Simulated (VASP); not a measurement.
# PrW2I2 in VASP: further runs, part 2 of 2

VASP 6.6.1. The steps go on from the part before.

## (4) Single point, PBE

This run uses another cell than the first one, of 51.28 Å³/atom.

The input, INCAR:

```
SYSTEM = PrW2I2
  PREC = Accurate
  ENCUT = 500
  EDIFF = 1E-6
  ISMEAR = 0
  SIGMA = 0.2
  LREAL = .FALSE.
  LASPH = .TRUE.
  NELM = 200
  ALGO = Normal
  ISIF = 2
  LWAVE = .FALSE.
  LCHARG = .TRUE.
  GGA = PE
  LELF = .TRUE.
  LVHAR = .TRUE.
  NBANDS = 34
  GGA_COMPAT = .FALSE.
  LMAXMIX = 6
```

The input, KPOINTS:

```
Automatic mesh
0
G
  4 4 2
  0 0 0
```

The input, POSCAR:

```
PrW2I2
1.0
    5.8806689880      0.0000000033      0.0000000000
   -2.9403344969      5.0928087332      0.0000000000
    0.0000000000      0.0000000000      8.5618043555
Pr W I
1 2 2
Direct
    0.0000000000      0.0000000000      0.7476036098
    0.0000000000      0.0000000000      0.1303055014
    0.0000000000      0.0000000000      0.3657096670
    0.3333333333      0.6666666667      0.7437128259
    0.6666666667      0.3333333333      0.7437128259
```

Potentials or basis: VASP PAW PBE potentials, release 64 (Pr_3, W_sv, I), 4f in core.

Command:

```sh
$ cat potpaw_PBE.64/Pr_3/POTCAR potpaw_PBE.64/W_sv/POTCAR potpaw_PBE.64/I/POTCAR > POTCAR
$ mpirun -np 1 vasp_std > vasp.out
```

OUTCAR:

```text
SYSTEM = PrW2I2
   PREC = Accurate
   ENCUT = 500
   EDIFF = 1E-6
   ISMEAR = 0
   LREAL = .FALSE.
   LASPH = .TRUE.
   NELM = 200
   ISIF = 2
   GGA = PE

 ion  position               nearest neighbor table
   1  0.000  0.000  0.748-   3 3.27   2 3.28   4 3.40   5 3.40   5 3.40   4 3.40   5 3.40   4 3.40

   2  0.000  0.000  0.130-   3 2.02   1 3.28
   3  0.000  0.000  0.366-   2 2.02   1 3.27
   4  0.333  0.667  0.744-   5 3.40   5 3.40   5 3.40   1 3.40   1 3.40   1 3.40
   5  0.667  0.333  0.744-   4 3.40   4 3.40   4 3.40   1 3.40   1 3.40   1 3.40
[... 483 lines left out ...]
  -------------------------------------------------------------------------------------
  Total        0.2520344      0.2520344      3.0060717     -0.0000000      0.0000000      0.0000000
  in kB        1.5747840      1.5747840     18.7828080     -0.0000000      0.0000000      0.0000000
  external PRESSURE =       7.3107920 kB  Pullay stress =       0.0000000 kB

 VOLUME and BASIS-vectors are now :
 -----------------------------------------------------------------------------
  energy-cutoff  :      500.00
  volume of cell :      256.42
      direct lattice vectors                 reciprocal lattice vectors
     5.880668988  0.000000003  0.000000000     0.170048680  0.098177651  0.000000000
    -2.940334497  5.092808733  0.000000000    -0.000000000  0.196355303  0.000000000
     0.000000000  0.000000000  8.561804355     0.000000000  0.000000000  0.116797810

 POSITION                                       TOTAL-FORCE (eV/Angst)
 -----------------------------------------------------------------------------------
      0.00000      0.00000      6.40084         0.000000      0.000000     -0.014914
      0.00000      0.00000      1.11565         0.000000      0.000000     -1.374373
      0.00000      0.00000      3.13113         0.000000     -0.000000      1.372236
     -0.00000      3.39521      6.36752        -0.000000      0.000000      0.008526
      2.94033      1.69760      6.36752         0.000000     -0.000000      0.008526
 -----------------------------------------------------------------------------------
    total drift:                                0.000000      0.000000     -0.000703

  FREE ENERGIE OF THE ION-ELECTRON SYSTEM (eV)
  ---------------------------------------------------
  free  energy   TOTEN  =       -25.5848827892 eV

  energy  without entropy=      -25.5096086020  energy(sigma->0) =      -25.54724570
```

OSZICAR:

```text
N       E                     dE             d eps       ncg     rms          rms(c)
DAV:   1     0.446780145313E+03    0.44678E+03   -0.26456E+04   640   0.129E+03
DAV:   2     0.649067703522E+01   -0.44029E+03   -0.43052E+03   680   0.335E+02
DAV:   3    -0.251649502962E+02   -0.31656E+02   -0.30760E+02   778   0.759E+01
DAV:   4    -0.268510466593E+02   -0.16861E+01   -0.16792E+01   822   0.158E+01
DAV:   5    -0.269080313482E+02   -0.56985E-01   -0.56936E-01   840   0.285E+00    0.244E+01
DAV:   6    -0.257915848427E+02    0.11164E+01   -0.28829E+00   670   0.938E+00    0.133E+01
DAV:   7    -0.257499184280E+02    0.41666E-01   -0.21359E+00   666   0.654E+00    0.224E+00
DAV:   8    -0.256249695394E+02    0.12495E+00   -0.66918E-01   686   0.402E+00    0.160E+00
DAV:   9    -0.255996156529E+02    0.25354E-01   -0.30077E-01   776   0.270E+00    0.100E+00
DAV:  10    -0.255854504122E+02    0.14165E-01   -0.63747E-02   730   0.130E+00    0.376E-01
DAV:  11    -0.255854594710E+02   -0.90588E-05   -0.20961E-02   650   0.797E-01    0.168E-01
DAV:  12    -0.255847506668E+02    0.70880E-03   -0.41154E-03   710   0.396E-01    0.492E-02
DAV:  13    -0.255848662510E+02   -0.11558E-03   -0.32142E-04   704   0.930E-02    0.251E-02
DAV:  14    -0.255848781220E+02   -0.11871E-04   -0.48884E-05   702   0.360E-02    0.910E-03
DAV:  15    -0.255848819541E+02   -0.38321E-05   -0.18718E-05   632   0.258E-02    0.561E-03
DAV:  16    -0.255848827892E+02   -0.83510E-06   -0.48061E-06   590   0.131E-02
   1 F= -.25584883E+02 E0= -.25547246E+02  d E =-.752742E-01
```

stdout:

```text
POSCAR found type information on POSCAR PrW I
 POSCAR found :  3 types and       5 ions
 scaLAPACK will be used
 LDA part: xc-table for (Slater+PW92), standard interpolation
 POSCAR, INCAR and KPOINTS ok, starting setup
 FFT: planning ... GRIDC
 FFT: planning ... GRID_SOFT
 FFT: planning ... GRID
 WAVECAR not read
 entering main loop
```

Wall time 54 s (1 thread of AMD EPYC 9R45 (Zen 5), shared host); peak memory 0.36 GiB.

Results:

```yaml
Free_energy: -25.5849 eV
Pressure: 0.7 GPa
Largest_force: 1.374 eV/Å
Band_gap_on_the_k_mesh: zero (an odd number of electrons rules out a gap without spin polarisation)
```

Forces on the atoms (eV/Å):
```
Pr   0.000  0.000 -0.015
W    0.000  0.000 -1.374
W    0.000  0.000  1.372
I    0.000  0.000  0.009
I    0.000  0.000  0.009
```

Stress tensor (GPa, compression positive):
```
0.16 0.00 0.00
0.00 0.16 0.00
0.00 0.00 1.88
```

Levels at points of the mesh, in eV from the Fermi level:
```csv
k point,band 22,band 23,band 24,band 25,band 26,band 27,band 28,band 29,band 30,band 31
"(0.00, 0.00, 0.00)",-2.05,-2.05,-2.02,-0.31,-0.31,0.26,0.26,0.60,1.61,1.61
"(0.50, 0.00, 0.00)",-2.31,-2.27,-1.64,-0.35,-0.16,0.06,0.39,1.02,1.15,1.48
"(0.00, 0.00, 0.50)",-2.17,-2.09,-1.86,-1.35,-0.34,-0.34,0.87,0.87,1.35,1.68
"(0.50, 0.00, 0.50)",-2.31,-2.17,-1.62,-1.07,-0.30,-0.18,0.62,1.03,1.38,1.64
```

Caveat: the k points lie up to 0.37 Å⁻¹ apart, too coarse for converged energies and pressures of a metal; atoms lie so close that the PAW spheres overlap strongly, which falsifies energies and pressures; spin-orbit coupling is left out, which moves the levels of the heavy elements; the 4f electrons are frozen in the core, so they carry no moment and show no levels; an odd number of electrons without spin polarisation forces a metal; a magnetic or distorted state may lie lower; the run has no spin polarisation. Spin polarisation is off, so any magnetic state and its effect on volume and gap are missing.

## (5) Overview

| cell | k mesh | gap on the mesh (eV) | pressure (GPa) | largest force (eV/Å) |
| --- | --- | --- | --- | --- |
| a = 5.367, b = 5.367, c = 5.378 Å, angles 90.0, 90.0, 120.0°, 5 atoms, atomic positions A | 3 × 3 × 3 | none | 0.1 | - |
| a = 5.399, b = 5.399, c = 7.788 Å, angles 90.0, 90.0, 120.0°, 5 atoms, atomic positions B | 4 × 4 × 2 | none | 0.3 | 0.14 |
| a = 5.881, b = 5.881, c = 8.562 Å, angles 90.0, 90.0, 120.0°, 5 atoms, atomic positions C | 4 × 4 × 2 | none | 0.7 | 1.37 |

Alike in all rows: task single point; level PBE; potentials or basis VASP PAW PBE potentials, release 64 (Pr_3, W_sv, I), 4f in core; no spin polarisation; cutoff (eV) 500; smearing gaussian 0.2 eV.

Caveats: all runs use coarse meshes; spin-orbit coupling is left out, which moves the levels of the heavy elements; the 4f electrons are frozen in the core, so they carry no moment and show no levels; an odd number of electrons without spin polarisation forces a metal; a magnetic or distorted state may lie lower; the run has no spin polarisation; atoms lie so close that the PAW spheres overlap strongly, which falsifies energies and pressures (at least some runs).

Absolute energies hang on the potentials; compare differences alone.
